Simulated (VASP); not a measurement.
BO, 2 atoms in the cell. The structure is orthorhombic, space group Fmm2 (No. 42). Conventional cell: a = 2.445 Å, b = 6.829 Å, c = 4.232 Å, α = 90.00°, β = 90.00°, γ = 90.00°. B (site symmetry mm2) has 3 O at 1.41 Å within 1.9 Å. O (site symmetry mm2) has 3 B at 1.41 Å within 1.9 Å. The cell was generated, and may not be a known phase.

- Program: VASP 6.6.1
- Task: relaxation of cell and atoms
- Functional: PBE
- Potentials or basis: VASP PAW PBE potentials, release 64 (B, O)
- Cutoff: 600 eV
- k mesh: 8 × 8 × 8
- Occupations: gaussian, width 0.1 eV
- Spin: no spin polarisation
- Dipole correction: no
- Further INCAR settings: ALGO = Normal; EDIFF = 1e-06; IBRION = 2; EDIFFG = -0.04; NSW = 90; ISIF = 3

Potentials or basis: VASP PAW PBE potentials, release 64 (B, O).

The run is started by

```console
$ cat potpaw_PBE.64/B/POTCAR potpaw_PBE.64/O/POTCAR > POTCAR
$ mpirun -np 1 vasp_std > vasp.out
```

Hardware: 1 thread of Intel(R) Xeon(R) Platinum 8559C (Emerald Rapids) (shared host).

Q: Estimate the wall time of this run.

A: Wall time 74 s on 1 thread of Intel(R) Xeon(R) Platinum 8559C (Emerald Rapids), on a shared host, peak memory 0.15 GiB. Counts: scf iterations 95, k points 95, ion steps 15.
